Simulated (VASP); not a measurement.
A run of VASP 6.6.1 is set up as follows.

The input INCAR:

```
PREC     = Accurate       # precision mode
ENCUT    = 520            # plane-wave cutoff, eV
EDIFF    = 1E-8           # SCF threshold, eV
ISMEAR   = -1             # smearing method
SIGMA    = 0.08           # smearing width, eV
LREAL    = False          # projectors in reciprocal space
LASPH    = True           # aspherical terms in the spheres
NELM     = 80             # most SCF steps
ALGO     = Normal         # electronic algorithm
ISIF     = 2              # what is computed and relaxed
LWAVE    = False          # write WAVECAR
LCHARG   = False          # write CHGCAR
GGA      = PE             # functional
LEFG     = True         
NBANDS   = 11             # bands
```

The input KPOINTS:

```
regular mesh
0
Gamma
  13 13 13
```

The input POSCAR:

```
Ca
1.0
   -2.1460735952      2.1460735952      2.1460735952
    2.1460735952     -2.1460735952      2.1460735952
    2.1460735952      2.1460735952     -2.1460735952
Ca
1
Direct
    0.0000000000      0.0000000000      0.0000000000
```

Potentials or basis: VASP PAW PBE potentials, release 64 (Ca_sv).

Command:

```console
$ cat potpaw_PBE.64/Ca_sv/POTCAR > POTCAR
$ mpirun -np 1 vasp_std > vasp.out
```

Q: What does it give for the pressure?

A: 1.2 GPa.

Q: Predict the band gap on the k mesh.

A: Zero (bands 5 and 6 overlap by 0.22 eV).

Cost: the VASP run behind this took 62 s of wall time on one MPI rank of Intel Xeon 8259CL. The host was shared, so the time is rough.
